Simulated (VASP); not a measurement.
# GaAs: single point with r2SCAN

GaAs:

```
Ga As
1.0
     4.01488    0.00000    0.00041
    -2.00744    3.47698   -0.00041
     2.00777   -1.15919    3.26905
Ga As
1 1
Direct
  0.00013 0.99987 0.99961
  0.74987 0.25013 0.75039
```

* Program: VASP 6.6.1
* Task: single point
* Functional: r2SCAN
* Potentials or basis: VASP PAW PBE potentials, release 64 (Ga_d, As)
* Cutoff: 520 eV
* k mesh: 9 × 9 × 8
* Occupations: gaussian, width 0.02 eV
* Spin: no spin polarisation

```
Pressure               : -0.1 GPa
Band gap on the k mesh : 0.90 eV, direct
```

Stress tensor (GPa, compression positive):
```
-0.23  0.01  0.00
 0.01 -0.22  0.00
 0.00  0.00  0.13
```

Levels at points of the mesh, in eV from the valence-band top:
```tsv
k point	band 5	band 6	band 7	band 8	band 9	band 10	band 11	band 12	band 13	band 14
(0.00, 0.00, 0.00)	-15.15	-13.15	-0.02	-0.02	0.00	0.90	4.01	4.01	4.04	8.20
(0.00, 0.00, 0.50)	-15.14	-11.32	-6.77	-1.20	-1.20	1.29	4.96	4.96	8.25	11.06
```

Wall time 7.7 min on 1 thread of AMD EPYC 9R45 96-Core Processor (Zen 5) (shared host), peak memory 0.34 GiB.

Caveat: the PAW data sets were made with another functional, which shifts forces and pressure a little. A k mesh can miss the band edges.
